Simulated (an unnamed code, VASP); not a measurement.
Ti3C2 in VASP and in the unnamed code

```
CELL_PARAMETERS angstrom
3.06405 0.00000 0.00000
-1.53202 2.65354 0.00000
0.00000 0.00000 15.11852
ATOMIC_POSITIONS crystal
Ti 0.33333 0.66667 0.84420
Ti 0.66667 0.33333 0.34420
Ti 0.66667 0.33333 0.15580
Ti 0.33333 0.66667 0.65580
Ti 0.00000 0.00000 0.00000
Ti 0.00000 0.00000 0.50000
C 0.66667 0.33333 0.91416
C 0.33333 0.66667 0.41416
C 0.66667 0.33333 0.58584
C 0.33333 0.66667 0.08584
```

Alike in both runs: functional r2SCAN; k mesh 12 × 12 × 4; occupations gaussian, width 0.1 eV; no spin polarisation.

The unnamed code relaxed the structure, and its values are those at the end. VASP's run is a single point on that final structure, the one shown.

|  | VASP | unnamed code |
| --- | --- | --- |
| version | VASP 6.6.1 | unnamed code |
| potentials or method | VASP PAW PBE potentials, release 64 (Ti_sv, C) | scalar-relativistic, plane waves, PAW |
| plane-wave cutoff (eV) | 520 | 500 |
| valence electrons in the cell | 88 | 88 |

```csv
,VASP,unnamed code,unnamed code less VASP
gap on the k mesh at the Fermi level (eV),none,none,-
pressure (GPa),0.8,0.0,-0.81
rms of the force components (eV/Å),0.039,0.001,-0.0379
```

VASP's potentials were made for PBE, not for r2SCAN. A gap of «none» marks a metal or a gap that the smearing closes. The functional is the same, so the differences come from potentials, cutoffs and numerics.

Time and hardware:

- unnamed code: 196 s of wall time on 2 threads of an Intel Xeon at 2.5 GHz (Skylake/Cascade Lake), started by `dft run input.yaml --threads 2 --pin off --max-ram 5120MiB --backend cpu --events-out ev --progress --plain --runs-dir out`.

Each run was timed once on a shared host, so it is rough. The unnamed code's time covers its whole relaxation, of 5 steps. The unnamed code was a development build.
